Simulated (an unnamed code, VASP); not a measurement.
**One calculation of EuRu3, two programs**

```
CELL_PARAMETERS angstrom
4.13640 0.00000 0.00000
0.00000 4.13640 0.00000
0.00000 0.00000 4.13640
ATOMIC_POSITIONS crystal
Eu 0.00000 0.00000 0.00000
Ru 0.00000 0.50000 0.50000
Ru 0.50000 0.50000 0.00000
Ru 0.50000 0.00000 0.50000
```

Alike in both runs: task single point; functional PBE; k mesh 4 × 4 × 4; occupations gaussian, width 0.05 eV; collinear spin; Hubbard terms Eu f U = 6.0 eV.

|  | VASP | unnamed code |
| --- | --- | --- |
| version | VASP 6.6.1 | unnamed code |
| potentials or method | VASP PAW PBE potentials, release 64 (Eu, Ru_pv) | scalar-relativistic, plane waves, PAW |
| plane-wave cutoff (eV) | 690 | 420 |
| valence electrons in the cell | 59 | 65 |

The unnamed code gave:

| Quantity | Value |
| --- | --- |
| gap on the k mesh at the Fermi level (eV) | none |
| pressure (GPa) | -4.5 |
| net moment per atom (μB) | 1.16 |
| size of the moment on the site where the two differ most (μB) | 6.63 |

Q: Estimate VASP's values.

A: gap on the k mesh at the Fermi level (eV): none; pressure (GPa): -4.9; net moment per atom (μB): 1.16; size of the moment on the site where the two differ most (μB): 6.47.

Site moments also hang on the region over which each program counts them. The programs project onto different local orbitals, so the same U acts differently, and such runs can settle in different states. A gap of «none» marks a metal or a gap that the smearing closes. VASP's potentials hold 59 valence electrons a cell and the unnamed code's 65, so a difference there can come from the potentials and not from the codes. The unnamed code's warnings: filled band counts differ across k points.

The k mesh is coarse, so the values compare programs but aren't converged. Neither program's run includes spin-orbit coupling.

Time and hardware:

- unnamed code: 6.3 s of wall time on 2 threads of an Arm Neoverse V1, started by `dft run input.yaml --threads 2 --pin off --max-ram 2662MiB --backend cpu --events-out ev --progress --plain --runs-dir out`.

Each time is that of a single run on a host shared with other jobs, which can slow it. A time includes anything else that the run computed. The unnamed code was a development build. These times show the scale of the cost.
